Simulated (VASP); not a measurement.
Input of a VASP 6.6.1 run:

Contents of POSCAR:

```
WS2
1.0
    3.1167048096      0.0000000000      0.0000000000
   -1.5583524048      2.6991455412      0.0000000000
    0.0000000000      0.0000000000     30.8325707176
W S
1 2
Direct
    0.3333333333      0.6666666667      0.2918991116
    0.6666666667      0.3333333333      0.3431909573
    0.6666666667      0.3333333333      0.2406072659
```

The input INCAR.step1:

```
PREC = Accurate
ENCUT = 520
EDIFF = 1E-5
ISMEAR = 0
SIGMA = 0.01
LREAL = F
LASPH = T
NELM = 80
ALGO = Normal
ISIF = 2
LWAVE = T
LCHARG = F
LDIPOL = T
IDIPOL = 3
DIPOL = 0.5 0.5 0.292
NBANDS = 20
GGA = PE
```

INCAR.step2

```
PREC = Accurate
ENCUT = 520
EDIFF = 1E-7
ISMEAR = 0
SIGMA = 0.01
LREAL = F
LASPH = T
NELM = 80
ALGO = Normal
ISIF = 2
LWAVE = F
LCHARG = F
LDIPOL = T
IDIPOL = 3
DIPOL = 0.5 0.5 0.292
GGA = PE
LHFCALC = T
HFSCREEN = 0.2079
PRECFOCK = Normal
NBANDS = 20
ISTART = 1
```

Contents of KPOINTS:

```
Automatic mesh
0
Gamma
  6 6 1
```

Potentials or basis: VASP PAW PBE potentials, release 64 (W_sv, S).

Command:

```console
$ cat potpaw_PBE.64/W_sv/POTCAR potpaw_PBE.64/S/POTCAR > POTCAR
$ cp INCAR.step1 INCAR
$ mpirun -np 1 vasp_std > vasp.out
$ cp INCAR.step2 INCAR
$ mpirun -np 1 vasp_std > vasp.out
```

Q: Predict the largest force.

A: 0.260 eV/Å.

Q: What does it give for the band gap on the k mesh?

A: 2.55 eV (least direct gap 2.63 eV).

Forces on the atoms (eV/Å):
```
W    0.000  0.000  0.000
S    0.000  0.000 -0.260
S    0.000  0.000  0.260
```

Caveat: the cell differs from its parent crystal (strain -2.0%); the PAW data sets were made with another functional, which shifts forces and pressure a little; spin-orbit coupling is left out, which moves the levels of the heavy elements.

Time and hardware: the HSE06 single point behind this (3 atoms in its input) took 93 min (wall time) on one MPI rank of Intel Xeon 8259CL. The host was shared, so the time is rough.
